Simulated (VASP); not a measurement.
A run of VASP 6.6.1 is set up as follows.

INCAR

```
SYSTEM = CdI2
PREC = Accurate
ENCUT = 500
EDIFF = 1E-6
ISMEAR = 0
SIGMA = 0.01
LREAL = .FALSE.
LASPH = .TRUE.
NELM = 120
ALGO = Normal
ISIF = 2
LWAVE = .FALSE.
LCHARG = .FALSE.
GGA = PS
NBANDS = 20
GGA_COMPAT = .FALSE.
```

The input KPOINTS:

```
regular mesh
0
G
  6 6 4
  0 0 0
```

POSCAR

```
CdI2
1.0
    4.2628146057      0.0000000000      0.0000000000
   -2.1314073029      3.6917057402      0.0000000000
    0.0000000000      0.0000000000      6.9301638864
Cd I
1 2
Direct
    0.0000000000      0.0000000000      0.0000000000
    0.3333333333      0.6666666667      0.2431421818
    0.6666666667      0.3333333333      0.7568578182
```

Potentials or basis: VASP PAW PBE potentials, release 64 (Cd, I).

Command:

```console
$ cat potpaw_PBE.64/Cd/POTCAR potpaw_PBE.64/I/POTCAR > POTCAR
$ mpirun -np 1 vasp_std > vasp.out
```

Problem. Estimate the largest force.

Solution. 0.025 eV/Å.

Problem. Estimate the band gap on the k mesh.

Solution. 2.38 eV (least direct gap 2.53 eV).

Problem. What does it give for the pressure?

Solution. -0.2 GPa.

Stress tensor (GPa, compression positive):
```
-0.35  0.00  0.00
 0.00 -0.35  0.00
 0.00  0.00  0.09
```

Caveat: the cell differs from its parent crystal (in-plane strain +0.01, then relaxed in part); the PAW data sets were made with another functional, which shifts forces and pressure a little; spin-orbit coupling is left out, which moves the levels of the heavy elements; this functional lacks dispersion, which binds layers or chains, so the pressure and a relaxed spacing across them are unreliable. A k mesh can miss the band edges.

Cost: the PBEsol single point behind this (3 atoms in its input) took 66 s (wall time) on one MPI rank of Intel Xeon 8259CL. The host was shared with other jobs.
